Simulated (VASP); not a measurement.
# P3N (P3) in VASP: relaxation of cell and atoms with PBE

Aim: the relaxation of cell and atoms of P3N with PBE.

Program: VASP 6.6.1. These are calculated values, not measurements. Logs are shortened: lines on timing, memory, paths and dates and some standing lists are left out, and cuts for length are marked.

### Step 1. The cell of the first run

The structure is trigonal, space group P3 (No. 143). The conventional cell has a = 3.942 Å, b = 3.942 Å, c = 4.538 Å, α = 90.00°, β = 90.00°, γ = 120.00°. P (site symmetry 1) has 1 N at 1.78 Å and 4 P at 1.93 to 2.16 Å within 2.4 Å. N (site symmetry 3) has 3 P at 1.78 Å within 2.4 Å.

The cell was generated, and may not be a known phase.

### Step 2. Relaxation of cell and atoms, PBE

The input, INCAR:

```
PREC = Accurate ; ENCUT = 600
EDIFF = 1E-6 ; ISMEAR = 0
SIGMA = 0.1 ; LREAL = F
LASPH = T ; NELM = 60
ALGO = Normal ; ISIF = 3
LWAVE = F ; LCHARG = F
GGA = PE ; IBRION = 2
NSW = 90 ; EDIFFG = -0.04
```

The input, KPOINTS:

```
regular mesh
0
Gamma
  6 6 4
```

The input, POSCAR:

```
P3N
1.0
    3.9423926895      0.0000000000      0.0000000000
   -1.9711963448      3.4142122208      0.0000000000
    0.0000000000      0.0000000000      4.5375085647
P N
3 1
Direct
    0.4288861508      0.0202487777      0.8184968047
    0.9797512223      0.4086373731      0.8184968047
    0.5913626269      0.5711138492      0.8184968047
    0.6666666667      0.3333333333      0.1250000000
```

Potentials or basis: VASP PAW PBE potentials, release 64 (P, N).

Launch:

```console
cat potpaw_PBE.64/P/POTCAR potpaw_PBE.64/N/POTCAR > POTCAR
mpirun -np 1 vasp_std > vasp.out
```

OUTCAR:

```text
PREC = Accurate
   ENCUT = 600
   EDIFF = 1E-6
   ISMEAR = 0
   LREAL = F
   LASPH = T
   NELM = 60
   ISIF = 3
   GGA = PE
   IBRION = 2
   NSW = 90
   EDIFFG = -0.04

 ion  position               nearest neighbor table
   1  0.429  0.020  0.818-   4 1.78   2 1.93   3 1.93   2 2.16   3 2.16   3 2.86   2 2.86
   2  0.980  0.409  0.818-   4 1.78   1 1.93   3 1.93   1 2.16   3 2.16   3 2.86   1 2.86
   3  0.591  0.571  0.818-   4 1.78   1 1.93   2 1.93   2 2.16   1 2.16   1 2.86   2 2.86
   4  0.667  0.333  0.125-   2 1.78   1 1.78   3 1.78

  LATTYP: Found a hexagonal cell.
 ALAT       =     3.9423926895
 C/A-ratio  =     1.1509529674

  Lattice vectors:

 A1 = (   3.9423926895,   0.0000000000,   0.0000000000)
 A2 = (  -1.9711963448,   3.4142122208,   0.0000000000)
 A3 = (   0.0000000000,   0.0000000000,   4.5375085647)

Analysis of symmetry for initial positions (statically):
=====================================================================
 Subroutine PRICEL returns:
 Original cell was already a primitive cell.

 Routine SETGRP: Setting up the symmetry group for a
 hexagonal supercell.

 Subroutine GETGRP returns: Found  3 space group operations
 (whereof  3 operations were pure point group operations)
 out of a pool of 24 trial point group operations.

The static configuration has the point symmetry C_3 .

Analysis of symmetry for dynamics (positions and initial velocities):
=====================================================================
 Subroutine PRICEL returns:
 Original cell was already a primitive cell.

 Routine SETGRP: Setting up the symmetry group for a
 hexagonal supercell.

 Subroutine GETGRP returns: Found  3 space group operations
 (whereof  3 operations were pure point group operations)
 out of a pool of 24 trial point group operations.

The dynamic configuration has the point symmetry C_3 .

 Subroutine INISYM returns: Found  3 space group operations
 (whereof  3 operations are pure point group operations),
 and found     1 'primitive' translations

----------------------------------------------------------------------------------------

                                     Primitive cell

  volume of cell :      61.0756

  direct lattice vectors                    reciprocal lattice vectors
     3.942392690  0.000000000  0.000000000     0.253653068  0.146446667  0.000000000
    -1.971196345  3.414212221  0.000000000     0.000000000  0.292893334  0.000000000
     0.000000000  0.000000000  4.537508565     0.000000000  0.000000000  0.220385259

  length of vectors
[... 87 lines left out ...]
   LREAL  =      F    real-space projection
   EDIFFG = -.4E-01   stopping-criterion for IOM
   NSW    =     90    number of steps for IOM
   IBRION =      2    ionic relax: 0-MD 1-quasi-New 2-CG
   NFREE  =      1    steps in history (QN), initial steepest desc. (CG)
   ISIF   =      3    stress and relaxation
   ISYM   =      2    0-nonsym 1-usesym 2-fastsym
   POTIM  = 0.5000    time-step for ionic-motion
   TEBEG  =    0.0;   TEEND  =   0.0 temperature during run
   PSTRESS=    0.0 pullay stress
   NELECT =      20.0000    total number of electrons
   NUPDOWN=      -1.0000    fix difference up-down
   EMIN   =  10.00;   EMAX   =-10.00  energy-range for DOS
   EFERMI =   0.00;   METHOD = LEGACY
   ISMEAR =     0;   SIGMA  =   0.10  broadening in eV -4-tet -1-fermi 0-gaus
   EFERMI_NEDOS =   21; number of points for ismear=-14 and -15
   IALGO  =     38    algorithm
   IMIX   =      4    mixing-type and parameters
     AMIX     =   0.40;   BMIX     =  1.00
     AMIX_MAG =   1.60;   BMIX_MAG =  1.00
  volume/ion in A,a.u.               =      15.27       103.04
  Fermi-wavevector in a.u.,A,eV,Ry     =   1.128398  2.132363 17.324046  1.273281
  Thomas-Fermi vector in A             =   2.265088
   LORBIT       =      0    0 simple, 1 ext, 2 COOP (PROOUT), +10 PAW based schemes
   GGA     = PE    functional components
   LHFCALC =     F    Hartree Fock is set to
   AEXX    =    0.0000 exact exchange contribution
   IVDW    =     0    specifies the selected vdW correction
   LEPSILON=     F    determine dielectric tensor
   LRPA    =     F    only Hartree local field effects (RPA)
 conjugate gradient relaxation of ions
 non-spin polarized calculation
 Gauss-broadening in eV      SIGMA  =   0.10
  energy-cutoff  :      600.00
  volume of cell :       61.08
 maximum number of plane-waves:      2058
   NGX = 15   NGY = 15   NGZ = 19

--------------------------------------- Ionic step        1  -------------------------------------------

 number of electron      19.9999999 magnetization

 Free energy of the ion-electron system (eV)
  ---------------------------------------------------
  ext. energy  EPLUGINS =         0.00000000
  ---------------------------------------------------
  free energy    TOTEN  =       -17.14756695 eV

  energy without entropy =      -17.13528832  energy(sigma->0) =      -17.14142763

------------------------ aborting loop because EDIFF is reached ----------------------------------------

  FORCE on cell =-STRESS in cart. coord.  units (eV):
  Direction    XX          YY          ZZ          XY          YZ          ZX
  --------------------------------------------------------------------------------------
  -------------------------------------------------------------------------------------
  Total       26.5242017     26.5242017      0.6653533     -0.0000008      0.0000000     -0.0000000
  in kB      695.8010059    695.8010059     17.4540027     -0.0000205      0.0000000     -0.0000000
  external PRESSURE =     469.6853381 kB  Pullay stress =       0.0000000 kB
[... 920 lines left out ...]
      3      -8.2038      2.00000
      4      -8.0751      2.00000
      5      -4.2416      2.00000
      6      -2.7274      2.00000
      7      -2.6042      2.00000
      8      -1.3504      2.00000
      9      -1.1909      2.00000
     10      -1.0000      2.00000
     11       2.4260      0.00000
     12       2.8938      0.00000
     13       4.3234      0.00000
     14       4.5479      0.00000

 [... further k-points ...]

[... ionic steps 4 to 58 ...]

--------------------------------------- Ionic step       59  -------------------------------------------

 number of electron      20.0000005 magnetization

------------------------ aborting loop because EDIFF is reached ----------------------------------------
[... 71 lines left out ...]
--------------------------------------- Ionic step       61  -------------------------------------------

 number of electron      20.0000004 magnetization

 Free energy of the ion-electron system (eV)
  ---------------------------------------------------
  ext. energy  EPLUGINS =         0.00000000
  ---------------------------------------------------
  free energy    TOTEN  =       -22.47778911 eV

  energy without entropy =      -22.47778911  energy(sigma->0) =      -22.47778911

 E-fermi :   0.2987     XC(G=0):  -7.0674

 val. band max:       -0.1700974104   @ k =   0.5000   0.0000   0.0000
 cond. band min:       2.4147415640   @ k =   0.0000   0.0000   0.5000
 fundamental gap:      2.5848389744
 Fermi energy:         0.2986850905
[... 439 lines left out ...]
  FREE ENERGIE OF THE ION-ELECTRON SYSTEM (eV)
  ---------------------------------------------------
  free  energy   TOTEN  =       -22.4777891064 eV

  energy  without entropy=      -22.4777891064  energy(sigma->0) =      -22.47778911

 reached required accuracy - stopping structural energy minimisation
```

Run time: 17 min. Hardware: 1 thread of Intel Xeon Platinum 8259CL at 2.50GHz (Skylake/Cascade Lake), shared host; peak memory 0.2 GiB.

Results:

- Free energy: -22.4778 eV
- Relaxed volume: 28.50 Å³/atom
- Relaxed cell: a = 5.303 Å, b = 5.303 Å, c = 4.681 Å, α = 90.00°, β = 90.00°, γ = 120.00°
- Space group after relaxing (to 0.1 Å): P31m (No. 157)
- Energy gained by relaxing: 1332.6 meV/atom
- Ionic steps: 61
- Pressure after relaxing: 0.1 GPa
- Largest force after relaxing: 0.024 eV/Å
- Band gap on the k mesh: 2.58 eV (least direct gap 2.95 eV)

Forces in eV/Å, atoms in the order of the input:
```
P    0.005 -0.022 -0.008
P    0.017  0.016 -0.008
P   -0.022  0.007 -0.008
N    0.000  0.000  0.023
```

Step by step:
```csv
step,energy change (eV),largest force (eV/Å),pressure (GPa),volume (Å³)
1,0.0000,8.1168,46.97,61.08
3,-1.5479,2.0068,-6.38,98.90
5,-2.9706,3.3912,3.85,76.10
7,-2.9920,3.3479,5.41,74.61
9,-3.6982,1.4850,-4.87,82.63
11,-3.9079,0.5820,1.30,78.47
13,-4.1294,0.6526,6.27,81.34
15,-4.2308,0.5481,8.78,82.36
17,-4.2675,0.5275,10.44,83.16
19,-4.2958,0.6856,10.65,83.81
21,-4.3346,1.6540,12.01,86.77
23,-4.5623,1.4231,9.27,90.86
25,-4.8885,3.2781,0.56,110.83
27,-5.2582,0.9732,-1.56,115.40
29,-5.2960,0.4681,-0.26,115.01
31,-5.3029,0.2125,0.41,114.89
33,-5.3096,0.1248,0.47,115.98
35,-5.3171,0.2767,-0.33,117.96
37,-5.3204,0.1395,-0.32,118.58
39,-5.3221,0.0975,-0.09,118.93
41,-5.3224,0.0935,-0.08,118.89
43,-5.3239,0.1386,0.02,118.43
45,-5.3249,0.0847,-0.11,118.30
47,-5.3250,0.2009,-0.68,117.72
49,-5.3262,0.1080,-0.39,117.82
51,-5.3280,0.0796,-0.20,116.20
53,-5.3288,0.1090,0.07,115.47
55,-5.3293,0.1289,-0.09,114.88
57,-5.3297,0.0702,-0.10,114.79
59,-5.3301,0.0410,0.01,114.15
61,-5.3302,0.0242,0.06,113.99
```

Final structure:
```yaml
crystal:
  lattice:
    - [5.30281, 0.00000, 0.00000]
    - [-2.65141, 4.59237, 0.00000]
    - [0.00000, 0.00000, 4.68071]
  atoms:
    - { symbol: P, position: [0.42925, 0.10286, 0.82335] }
    - { symbol: P, position: [0.89714, 0.32639, 0.82335] }
    - { symbol: P, position: [0.67361, 0.57075, 0.82335] }
    - { symbol: N, position: [0.66667, 0.33333, 0.11045] }
```

Caveat: the volume moved by over 15 % at a fixed basis, so the end points are rough; this functional lacks dispersion, which binds layers or chains, so the pressure and a relaxed spacing across them are unreliable. A k mesh can miss the band edges.
